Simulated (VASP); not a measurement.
# BN (Cmm2) in VASP: a series of runs

BN is run at these levels: PBE, PBE+D4; tasks: single point.

Program: VASP 6.6.1. These are calculated values, not measurements. Logs are shortened: lines on timing, memory, paths and dates and some standing lists are left out, and cuts for length are marked.

### 1 The cell of the first run

The structure is orthorhombic, space group Cmm2 (No. 35). The conventional cell has a = 5.126 Å, b = 5.126 Å, c = 3.625 Å, α = 90.00°, β = 90.00°, γ = 90.00°. Within 2.1 Å of B (site symmetry m) lie 4 N at 1.57 to 1.58 Å. Within 2.1 Å of B (site symmetry m) lie 4 N at 1.56 to 1.57 Å. N (site symmetry mm2) has 4 B at 1.56 to 1.58 Å within 2.1 Å. Within 2.1 Å of N (site symmetry 2) lie 4 B at 1.57 Å. N (site symmetry mm2) has 4 B at 1.57 Å within 2.1 Å.

### 2 Single point, PBE

INCAR reads:

```
ALGO = Normal ; EDIFF = 1E-6
ENCUT = 600 ; GGA = PE
GGA_COMPAT = False ; ISIF = 2
ISMEAR = -5 ; LASPH = True
LCHARG = False ; LREAL = False
LWAVE = False ; NBANDS = 26
NELM = 120 ; PREC = Accurate
SIGMA = 0.05
```

KPOINTS reads:

```
k-points
0
Gamma
  6 6 6
```

POSCAR reads:

```
BN
1.0
    3.6246970237      0.0000000000      0.0000000000
    0.0000000000     -3.6246970237      0.0000000000
    0.0000000000      0.0000000000     -3.6246970237
B N
4 4
Direct
    0.0000000000      0.0000000000      0.0000000000
    0.5000000000      0.5000000000      0.0000000000
    0.5000000000      0.0000000000      0.5000000000
    0.0000000000      0.5000000000      0.5000000000
    0.7500000000      0.7465514359      0.7500000000
    0.2500000000      0.2500000000      0.7500000000
    0.2500000000      0.7500000000      0.2500000000
    0.7500000000      0.2500000000      0.2500000000
```

Potentials or basis: VASP PAW PBE potentials, release 64 (B, N).

Started as:

```
$ cat potpaw_PBE.64/B/POTCAR potpaw_PBE.64/N/POTCAR > POTCAR
$ mpirun -np 1 vasp_std > vasp.out
```

OUTCAR:

```text
EDIFF = 1E-6
   ENCUT = 600
   GGA = PE
   ISIF = 2
   ISMEAR = -5
   LASPH = True
   LREAL = False
   NELM = 120
   PREC = Accurate

 ion  position               nearest neighbor table
   1  0.000  0.000  0.000-   6 1.57   7 1.57   8 1.57   5 1.58
   2  0.500  0.500  0.000-   5 1.56   6 1.57   7 1.57   8 1.57
   3  0.500  0.000  0.500-   6 1.57   7 1.57   8 1.57   5 1.58
   4  0.000  0.500  0.500-   5 1.56   6 1.57   7 1.57   8 1.57
   5  0.750  0.747  0.750-   2 1.56   4 1.56   3 1.58   1 1.58
   6  0.250  0.250  0.750-   1 1.57   2 1.57   3 1.57   4 1.57
   7  0.250  0.750  0.250-   1 1.57   2 1.57   3 1.57   4 1.57
   8  0.750  0.250  0.250-   1 1.57   2 1.57   3 1.57   4 1.57

  LATTYP: Found a simple cubic cell.
 ALAT       =     3.6246970237

  Lattice vectors:

 A1 = (   3.6246970237,   0.0000000000,   0.0000000000)
 A2 = (   0.0000000000,  -3.6246970237,   0.0000000000)
 A3 = (   0.0000000000,   0.0000000000,  -3.6246970237)

Analysis of symmetry for initial positions (statically):
=====================================================================
 Subroutine PRICEL returns:
 Original cell was already a primitive cell.

 Routine SETGRP: Setting up the symmetry group for a
 simple cubic supercell.

 Subroutine GETGRP returns: Found  4 space group operations
 (whereof  2 operations were pure point group operations)
 out of a pool of 48 trial point group operations.

The static configuration has the point symmetry C_1h.
 The point group associated with its full space group is C_2v.

Analysis of symmetry for dynamics (positions and initial velocities):
=====================================================================
 Subroutine PRICEL returns:
 Original cell was already a primitive cell.

 Routine SETGRP: Setting up the symmetry group for a
 simple cubic supercell.

 Subroutine GETGRP returns: Found  4 space group operations
 (whereof  2 operations were pure point group operations)
 out of a pool of 48 trial point group operations.

The dynamic configuration has the point symmetry C_1h.
 The point group associated with its full space group is C_2v.

 Subroutine INISYM returns: Found  4 space group operations
 (whereof  2 operations are pure point group operations),
 and found     1 'primitive' translations

----------------------------------------------------------------------------------------

                                     Primitive cell

  volume of cell :      47.6228

  direct lattice vectors                    reciprocal lattice vectors
     3.624697024  0.000000000  0.000000000     0.275885127  0.000000000  0.000000000
     0.000000000 -3.624697024  0.000000000     0.000000000 -0.275885127  0.000000000
     0.000000000  0.000000000 -3.624697024     0.000000000  0.000000000 -0.275885127

  length of vectors
     3.624697024  3.624697024  3.624697024     0.275885127  0.275885127  0.275885127

  position of ions in fractional coordinates (direct lattice)
     0.000000000  0.000000000  0.000000000
     0.500000000  0.500000000  0.000000000
     0.500000000  0.000000000  0.500000000
     0.000000000  0.500000000  0.500000000
     0.750000000  0.746551436  0.750000000
     0.250000000  0.250000000  0.750000000
     0.250000000  0.750000000  0.250000000
     0.750000000  0.250000000  0.250000000

  ion indices of the primitive-cell ions
   primitive index   ion index
                 1           1
                 2           2
                 3           3
                 4           4
                 5           5
                 6           6
                 7           7
                 8           8

----------------------------------------------------------------------------------------

 KPOINTS: k-points

Automatic generation of k-mesh.
 Grid dimensions read from file:
 generate k-points for:    6    6    6

 Generating k-lattice:

  Cartesian coordinates                     Fractional coordinates (reciprocal lattice)
     0.045980855  0.000000000  0.000000000     0.166666667  0.000000000  0.000000000
     0.000000000 -0.045980855  0.000000000     0.000000000  0.166666667  0.000000000
     0.000000000  0.000000000 -0.045980855     0.000000000  0.000000000  0.166666667

  Length of vectors
     0.045980855  0.045980855  0.045980855

  Shift w.r.t. Gamma in fractional coordinates (k-lattice)
     0.000000000  0.000000000  0.000000000

 TETIRR: Found    324 inequivalent tetrahedra from     1296

 Subroutine IBZKPT returns following result:
 ===========================================

 Found     52 irreducible k-points:

 Following reciprocal coordinates:
            Coordinates               Weight
  0.000000  0.000000  0.000000      1.000000
  0.166667  0.000000  0.000000      4.000000
  0.000000  0.166667  0.000000      2.000000
  0.333333  0.000000  0.000000      4.000000
  0.000000  0.333333  0.000000      2.000000
  0.500000  0.000000  0.000000      2.000000
[... 16 lines left out ...]
  0.333333  0.000000  0.500000      4.000000
  0.500000  0.500000  0.000000      2.000000
 [... further k-points ...]
   k-points           NKPTS =     52   k-points in BZ     NKDIM =     52   number of bands    NBANDS=     26
   number of dos      NEDOS =    301   number of ions     NIONS =      8
   total plane-waves  NPLWV =  27000
   dimension x,y,z NGX =    30 NGY =   30 NGZ =   30
   dimension x,y,z NGXF=    60 NGYF=   60 NGZF=   60
   ions per type =               4   4
   NGX,Y,Z   is equivalent  to a cutoff of  13.76, 13.76, 13.76 a.u.
   NGXF,Y,Z  is equivalent  to a cutoff of  27.52, 27.52, 27.52 a.u.
 SYSTEM =  unknown system
   PREC   = accura    normal or accurate (medium, high low for compatibility)
   ISTART =      0    job   : 0-new  1-cont  2-samecut
   ICHARG =      2    charge: 1-file 2-atom 10-const
   ISPIN  =      1    spin polarized calculation?
   LNONCOLLINEAR =      F non collinear calculations
   LSORBIT =      F    spin-orbit coupling
   LASPH  =      T    aspherical Exc in radial PAW
   ENCUT  =  600.0 eV  44.10 Ry    6.64 a.u.   7.24  7.24  7.24*2*pi/ulx,y,z
   NELM   =    120;   NELMIN=  2; NELMDL= -5     # of ELM steps
   EDIFF  = 0.1E-05   stopping-criterion for ELM
   LREAL  =      F    real-space projection
   EDIFFG = 0.1E-04   stopping-criterion for IOM
   NSW    =      0    number of steps for IOM
   IBRION =     -1    ionic relax: 0-MD 1-quasi-New 2-CG
   NFREE  =      0    steps in history (QN), initial steepest desc. (CG)
   ISIF   =      2    stress and relaxation
   ISYM   =      2    0-nonsym 1-usesym 2-fastsym
   POTIM  = 0.5000    time-step for ionic-motion
   TEBEG  =    0.0;   TEEND  =   0.0 temperature during run
   PSTRESS=    0.0 pullay stress
   NELECT =      32.0000    total number of electrons
   NUPDOWN=      -1.0000    fix difference up-down
   EMIN   =  10.00;   EMAX   =-10.00  energy-range for DOS
   EFERMI =   0.00;   METHOD = LEGACY
   ISMEAR =    -5;   SIGMA  =   0.05  broadening in eV -4-tet -1-fermi 0-gaus
   EFERMI_NEDOS =   21; number of points for ismear=-14 and -15
   IALGO  =     38    algorithm
   IMIX   =      4    mixing-type and parameters
     AMIX     =   0.40;   BMIX     =  1.00
     AMIX_MAG =   1.60;   BMIX_MAG =  1.00
  volume/ion in A,a.u.               =       5.95        40.17
  Fermi-wavevector in a.u.,A,eV,Ry     =   1.433903  2.709684 27.974638  2.056078
  Thomas-Fermi vector in A             =   2.553370
   LORBIT       =      0    0 simple, 1 ext, 2 COOP (PROOUT), +10 PAW based schemes
   GGA     = PE    functional components
   LHFCALC =     F    Hartree Fock is set to
   AEXX    =    0.0000 exact exchange contribution
   IVDW    =     0    specifies the selected vdW correction
   LEPSILON=     F    determine dielectric tensor
   LRPA    =     F    only Hartree local field effects (RPA)
 non-spin polarized calculation
 Fermi weights with tetrahedron method with Bloechl corrections
  energy-cutoff  :      600.00
  volume of cell :       47.62
 maximum number of plane-waves:      1622
 NGX is ok and might be reduce to    30

 number of electron      31.9999990 magnetization

 Free energy of the ion-electron system (eV)
  ---------------------------------------------------
  ext. energy  EPLUGINS =         0.00000000
  ---------------------------------------------------
  free energy    TOTEN  =       -69.81581317 eV

  energy without entropy =      -69.81581317  energy(sigma->0) =      -69.81581317

 E-fermi :   7.3479     XC(G=0): -12.7825

 val. band max:        7.3318135193   @ k =   0.0000   0.0000   0.0000
 cond. band min:      11.7542766846   @ k =   0.0000   0.0000   0.0000
 fundamental gap:      4.4224631653
 Fermi energy:         7.3478676185

 k-point     1 :       0.0000    0.0000    0.0000
  band No.  band energies     occupation
      1     -12.8359      2.00000
      2      -7.3022      2.00000
      3      -7.3017      2.00000
      4      -7.3014      2.00000
      5      -1.5706      2.00000
      6      -1.5590      2.00000
[... 18 lines left out ...]
     25      16.5234      0.00000
     26      17.5225      0.00000

 k-point     2 :       0.1667    0.0000    0.0000
  band No.  band energies     occupation
      1     -12.6121      2.00000
      2      -8.0600      2.00000
      3      -7.2306      2.00000
      4      -7.2301      2.00000
      5      -1.3733      2.00000
      6      -1.3726      2.00000
[... 18 lines left out ...]
     25      17.2632      0.00000
     26      18.1524      0.00000

 k-point     3 :       0.0000    0.1667    0.0000
  band No.  band energies     occupation
      1     -12.6121      2.00000
      2      -8.0599      2.00000
      3      -7.2304      2.00000
      4      -7.2303      2.00000
      5      -1.3845      2.00000
      6      -1.3617      2.00000
[... 572 lines left out ...]
 k-point    23 :       0.3333    0.0000    0.5000
  band No.  band energies     occupation
      1     -10.1011      2.00000
      2     -10.1000      2.00000
      3      -8.1719      2.00000
      4      -8.1710      2.00000
      5      -0.8891      2.00000
      6      -0.8691      2.00000
[... 18 lines left out ...]
     25      20.0860      0.00000
     26      20.1036      0.00000

 k-point    24 :       0.5000    0.5000    0.0000
  band No.  band energies     occupation
      1      -9.2348      2.00000
      2      -9.2076      2.00000
      3      -9.2038      2.00000
      4      -9.1765      2.00000
      5      -0.2585      2.00000
      6      -0.2315      2.00000
[... 18 lines left out ...]
     25      20.0522      0.00000
     26      20.1138      0.00000

 [... further k-points ...]

------------------------ aborting loop because EDIFF is reached ----------------------------------------

  FORCE on cell =-STRESS in cart. coord.  units (eV):
  Direction    XX          YY          ZZ          XY          YZ          ZX
  --------------------------------------------------------------------------------------
  -------------------------------------------------------------------------------------
  Total       -0.0058899     -0.0099166     -0.0058899      0.0000000      0.0000000      0.0184888
  in kB       -0.1981549     -0.3336237     -0.1981549      0.0000000      0.0000000      0.6220210
  external PRESSURE =      -0.2433111 kB  Pullay stress =       0.0000000 kB

 VOLUME and BASIS-vectors are now :
 -----------------------------------------------------------------------------
  energy-cutoff  :      600.00
  volume of cell :       47.62
      direct lattice vectors                 reciprocal lattice vectors
     3.624697024  0.000000000  0.000000000     0.275885127  0.000000000  0.000000000
     0.000000000 -3.624697024  0.000000000     0.000000000 -0.275885127  0.000000000
     0.000000000  0.000000000 -3.624697024     0.000000000  0.000000000 -0.275885127

 POSITION                                       TOTAL-FORCE (eV/Angst)
 -----------------------------------------------------------------------------------
      0.00000      0.00000      0.00000        -0.020675      0.073111      0.020675
      1.81235     -1.81235      0.00000        -0.022936      0.075502     -0.022936
      1.81235      0.00000     -1.81235         0.020675      0.073111     -0.020675
      0.00000     -1.81235     -1.81235         0.022936      0.075502      0.022936
      2.71852     -2.70602     -2.71852        -0.000000     -0.439105      0.000000
      0.90617     -0.90617     -2.71852         0.000000      0.086189     -0.000000
      0.90617     -2.71852     -0.90617         0.000000     -0.030499     -0.000000
      2.71852     -0.90617     -0.90617         0.000000      0.086189      0.000000
 -----------------------------------------------------------------------------------
    total drift:                               -0.000000      0.000069     -0.000001

  FREE ENERGIE OF THE ION-ELECTRON SYSTEM (eV)
  ---------------------------------------------------
  free  energy   TOTEN  =       -69.8158131698 eV

  energy  without entropy=      -69.8158131698  energy(sigma->0) =      -69.81581317
```

It took 1.8 min on 1 thread of Intel Xeon (Emerald Rapids), shared host; peak memory 0.2 GiB.

What came out:

| Property | Result |
| --- | --- |
| Free energy | -69.8158 eV |
| Pressure | 0.0 GPa |
| Largest force | 0.439 eV/Å |
| Band gap on the k mesh | 4.42 eV |

Forces on the atoms (eV/Å):
```
B   -0.021  0.073  0.021
B   -0.023  0.076 -0.023
B    0.021  0.073 -0.021
B    0.023  0.076  0.023
N    0.000 -0.439  0.000
N    0.000  0.086  0.000
N    0.000 -0.030  0.000
N    0.000  0.086  0.000
```

Stress tensor (GPa, compression positive):
```
-0.02  0.00  0.06
 0.00 -0.03  0.00
 0.06  0.00 -0.02
```

Levels at points of the mesh, in eV from the valence-band top:
| k point | band 12 | band 13 | band 14 | band 15 | band 16 | band 17 | band 18 | band 19 | band 20 | band 21 |
| --- | --- | --- | --- | --- | --- | --- | --- | --- | --- | --- |
| (0.00, 0.00, 0.00) | -4.89 | -4.87 | -0.06 | -0.03 | 0.00 | 4.42 | 4.42 | 4.42 | 8.73 | 8.75 |
| (0.50, 0.00, 0.00) | -4.00 | -3.01 | -3.01 | -3.01 | -3.01 | 6.74 | 6.74 | 9.53 | 9.53 | 11.44 |
| (0.00, 0.50, 0.00) | -4.00 | -3.06 | -3.02 | -3.00 | -2.97 | 6.73 | 6.74 | 9.53 | 9.53 | 11.44 |
| (0.50, 0.50, 0.00) | -5.55 | -2.13 | -2.10 | -2.10 | -2.08 | 9.61 | 9.62 | 9.67 | 9.68 | 12.03 |
| (0.50, 0.00, 0.50) | -5.57 | -2.15 | -2.10 | -2.10 | -2.06 | 9.63 | 9.65 | 9.65 | 9.67 | 12.01 |
| (0.50, 0.50, 0.50) | -1.95 | -1.95 | -1.95 | -1.93 | -1.89 | 10.01 | 10.01 | 10.01 | 10.01 | 10.55 |

A k mesh can miss the band edges.

### 3 Single point, PBE

INCAR reads:

```
SYSTEM = BN
  ALGO = Normal
  EDIFF = 1E-6
  ENCUT = 600
  GGA = PE
  GGA_COMPAT = .FALSE.
  ISIF = 2
  ISMEAR = 0
  LASPH = .TRUE.
  LCHARG = .FALSE.
  LREAL = .FALSE.
  LWAVE = .FALSE.
  NBANDS = 26
  NELM = 120
  PREC = Accurate
  SIGMA = 0.05
```

KPOINTS reads:

```
Automatic mesh
0
Gamma
  6 6 6
  0.5 0.5 0.5
```

Changes to POSCAR since step 2:

```diff
@@ -12,3 +12,3 @@
     0.0000000000      0.5000000000      0.5000000000
-    0.7500000000      0.7465514359      0.7500000000
+    0.7500000000      0.7293086154      0.7500000000
     0.2500000000      0.2500000000      0.7500000000
```

Potentials or basis: VASP PAW PBE potentials, release 64 (B, N).

Started as:

```
$ cat potpaw_PBE.64/B/POTCAR potpaw_PBE.64/N/POTCAR > POTCAR
$ mpirun -np 1 vasp_std > vasp.out
```

It took 88 s on 1 thread of Intel Xeon (Emerald Rapids), shared host; peak memory 0.18 GiB.

Results (log left out):

```yaml
Free_energy: -69.7200 eV
Pressure: 0.5 GPa
Largest_force: 2.623 eV/Å
Band_gap_on_the_k_mesh: 4.98 eV
```

Forces in eV/Å, atoms in the order of the input:
```
B   -0.091  0.400  0.091
B   -0.172  0.485 -0.172
B    0.091  0.400 -0.091
B    0.172  0.485  0.172
N    0.000 -2.623  0.000
N    0.000  0.518  0.000
N    0.000 -0.182  0.000
N    0.000  0.518  0.000
```

Stress tensor (GPa, compression positive):
```
0.63 0.00 0.40
0.00 0.14 0.00
0.40 0.00 0.63
```

Levels at points of the mesh, in eV from the valence-band top:
```tsv
k point	band 14	band 15	band 16	band 17	band 18	band 19
(0.08, 0.08, 0.08)	-0.80	-0.32	-0.09	4.98	5.02	5.05
```

Caveat: a shifted mesh leaves out Γ, where band edges can lie; forces of over 1 eV/Å act on the atoms, so gaps and moduli don't describe the material at rest. A k mesh can miss the band edges.

### 4 Single point, PBE+D4

INCAR reads:

```
SYSTEM = BN
PREC     = Accurate       ! precision mode
ENCUT    = 600            ! plane-wave cutoff, eV
EDIFF    = 1E-6           ! SCF threshold, eV
ISMEAR   = 0              ! smearing method
SIGMA    = 0.05           ! smearing width, eV
LREAL    = .False.        ! projectors in reciprocal space
LASPH    = .True.         ! aspherical terms in the spheres
NELM     = 120            ! most SCF steps
ALGO     = Normal         ! electronic algorithm
ISIF     = 2              ! what is computed and relaxed
LWAVE    = .False.        ! write WAVECAR
LCHARG   = .False.        ! write CHGCAR
GGA      = PE             ! functional
IVDW     = 13             ! dispersion correction
NBANDS   = 26             ! bands
GGA_COMPAT= .False.
```

KPOINTS reads:

```
regular mesh
0
Gamma
  6 6 6
  0 0 0
```

Changes to POSCAR since step 3:

```diff
@@ -12,3 +12,3 @@
     0.0000000000      0.5000000000      0.5000000000
-    0.7500000000      0.7293086154      0.7500000000
+    0.7500000000      0.7327571795      0.7500000000
     0.2500000000      0.2500000000      0.7500000000
```

Started as:

```
$ cat potpaw_PBE.64/B/POTCAR potpaw_PBE.64/N/POTCAR > POTCAR
$ mpirun -np 1 vasp_std > vasp.out
```

Wall time 1.7 min (1 thread of Intel Xeon (Emerald Rapids), shared host); peak memory 0.2 GiB.

Results (log left out):

| Property | Result |
| --- | --- |
| Free energy | -71.6430 eV |
| Pressure | -5.2 GPa |
| Largest force | 2.189 eV/Å |
| Band gap on the k mesh | 4.30 eV |
| Dispersion energy per atom | -0.237 eV |

Forces in eV/Å, atoms in the order of the input:
```
B   -0.081  0.340  0.081
B   -0.138  0.399 -0.138
B    0.081  0.340 -0.081
B    0.138  0.399  0.138
N    0.000 -2.189  0.000
N    0.000  0.432  0.000
N    0.000 -0.153  0.000
N    0.000  0.432  0.000
```

Stress tensor (GPa, compression positive):
```
-5.12  0.00  0.32
 0.00 -5.45  0.00
 0.32  0.00 -5.12
```

Levels at points of the mesh, in eV from the valence-band top:
```
           k point  band 12  band 13  band 14  band 15  band 16  band 17  band 18  band 19  band 20  band 21
(0.00, 0.00, 0.00)    -5.00    -4.88    -0.28    -0.14     0.00     4.30     4.31     4.32     8.48     8.64
(0.50, 0.00, 0.00)    -4.11    -3.13    -3.12    -3.11    -3.08     6.60     6.61     9.38     9.40    11.20
(0.00, 0.50, 0.00)    -4.10    -3.35    -3.18    -3.07    -2.90     6.60     6.65     9.39     9.43    11.29
(0.50, 0.50, 0.00)    -5.53    -2.33    -2.22    -2.20    -2.08     9.31     9.37     9.64     9.68    11.73
(0.50, 0.00, 0.50)    -5.63    -2.43    -2.22    -2.21    -2.00     9.41     9.50     9.54     9.65    11.63
(0.50, 0.50, 0.50)    -2.07    -2.07    -2.06    -1.96    -1.77     9.74     9.80     9.88     9.90    10.20
```

Caveat: the cell stands under tension; forces of over 1 eV/Å act on the atoms, so gaps and moduli don't describe the material at rest. A k mesh can miss the band edges.

### 5 Overview

```tsv
level	cell	k mesh	smearing	gap on the mesh (eV)	pressure (GPa)	largest force (eV/Å)
PBE	as given, atomic positions A	6 × 6 × 6	tetrahedron	4.42	0.0	0.44
PBE	as given, atomic positions B	6 × 6 × 6, shifted	gaussian 0.05 eV	4.98	0.5	2.62
PBE+D4	as given, atomic positions C	6 × 6 × 6	gaussian 0.05 eV	4.30	-5.2	2.19
```

Alike in all rows: task single point; potentials or basis VASP PAW PBE potentials, release 64 (B, N); no spin polarisation; cutoff (eV) 600.

The pressure there spans -5.2 GPa (PBE+D4) to 0.5 GPa (PBE); a positive pressure means that this level wants a larger cell, a negative one a smaller.

Caveats: forces of over 1 eV/Å act on the atoms, so gaps and moduli don't describe the material at rest (at least some runs); a shifted mesh leaves out Γ, where band edges can lie (at least some runs); the cell stands under tension (at least some runs).

Absolute energies hang on the potentials; compare differences alone.
